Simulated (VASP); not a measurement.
Write the native input for VASP 6.6.1 that does the following.

```
Task                   : single point
Functional             : PBEsol
Potentials or basis    : VASP PAW PBE potentials, release 64 (Al, Ru_pv)
Cutoff                 : 520 eV
k mesh                 : 16 × 16 × 8
Occupations            : gaussian, width 0.15 eV
Spin                   : no spin polarisation
Dipole correction      : no
Further INCAR settings : ALGO = Fast; EDIFF = 1e-06; NBANDS = 25
```

The structure of AlRu lies in POSCAR:

```
AlRu
1.0
    2.9763250904      0.0000000000      0.0000000000
    0.0000000000      2.9763250904      0.0000000000
    0.0000000000      0.0000000000      5.9526501809
Al Ru
2 2
Direct
    0.0000000000      0.0000000000      0.0000000000
    0.0000000000      0.0000000000      0.5000000000
    0.4741291701      0.5000000000      0.2500000000
    0.5258708299      0.5000000000      0.7500000000
```

This cell differs from its parent crystal: atoms displaced along a vibrational mode.

One way to write it, as run:

INCAR

```
  PREC = Accurate
  ENCUT = 520
  EDIFF = 1E-6
  ISMEAR = 0
  SIGMA = 0.15
  LREAL = F
  LASPH = T
  NELM = 80
  ALGO = Fast
  ISIF = 2
  LWAVE = F
  LCHARG = T
  GGA = PS
  LELF = T
  LVHAR = T
  NBANDS = 25
```

KPOINTS

```
regular mesh
0
Gamma
  16 16 8
```

Potentials or basis: VASP PAW PBE potentials, release 64 (Al, Ru_pv).

Command:

```bash
$ cat potpaw_PBE.64/Al/POTCAR potpaw_PBE.64/Ru_pv/POTCAR > POTCAR
$ mpirun -np 1 vasp_std > vasp.out
```

It gave:

- Pressure: 0.7 GPa
- Largest force: 0.764 eV/Å
- Band gap on the k mesh: zero (bands 17 and 18 overlap by 3.03 eV)

Caveat: the cell differs from its parent crystal (atoms displaced along a vibrational mode); the PAW data sets were made with another functional, which shifts forces and pressure a little.

It took 4.2 min on 1 thread of Intel(R) Xeon(R) Platinum 8488C (Sapphire Rapids) (shared host), peak memory 0.51 GiB.
